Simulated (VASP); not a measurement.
Here is a VASP 6.6.1 calculation.

File INCAR:

```
PREC     = Accurate       # precision mode
ENCUT    = 400            # plane-wave cutoff, eV
EDIFF    = 1E-6           # SCF threshold, eV
ISMEAR   = 0              # smearing method
SIGMA    = 0.02           # smearing width, eV
LREAL    = False          # projectors in reciprocal space
LASPH    = True           # aspherical terms in the spheres
NELM     = 120            # most SCF steps
ALGO     = Normal         # electronic algorithm
ISIF     = 2              # what is computed and relaxed
LWAVE    = False          # write WAVECAR
LCHARG   = False          # write CHGCAR
LDIPOL   = True         
IDIPOL   = 3            
DIPOL    = 0.5 0.5 0.500
GGA      = PE             # functional
IVDW     = 12             # dispersion correction
NBANDS   = 20             # bands
GGA_COMPAT= False        
NELMDL   = -8
```

File KPOINTS:

```
regular mesh
0
Gamma
  12 12 1
```

File POSCAR:

```
WS2
1.0
    3.2226729601      0.0000000000      0.0000000000
   -1.6113364800      2.7909166516      0.0000000000
    0.0000000000      0.0000000000     32.0000000000
W S
1 2
Direct
    0.0000000000      0.0000000000      0.5000000000
    0.3333333333      0.6666666667      0.5485577709
    0.3333333333      0.6666666667      0.4514422291
```

Potentials or basis: VASP PAW PBE potentials, release 64 (W_sv, S).

Run with:

```console
$ cat potpaw_PBE.64/W_sv/POTCAR potpaw_PBE.64/S/POTCAR > POTCAR
$ mpirun -np 1 vasp_std > vasp.out
```

**Question.** Estimate the band gap on the k mesh.

**Answer.** 1.54 eV (least direct gap 1.66 eV).

**Question.** Estimate the largest force.

**Answer.** 0.007 eV/Å.

**Question.** Predict the dispersion energy per atom.

**Answer.** -0.299 eV.

Forces in eV/Å, atoms in the order of the input:
```
W    0.000  0.000  0.000
S    0.000  0.000  0.007
S    0.000  0.000 -0.007
```

Caveat: the cell differs from its parent crystal (biaxial strain +0.020, then relaxed in part); spin-orbit coupling is left out, which moves the levels of the heavy elements.

Cost: the PBE+D3(BJ) single point behind this (3 atoms in its input) took 1.8 min of wall time on one MPI rank of Intel Xeon 8481C. The host was shared with other jobs, which can slow a run.
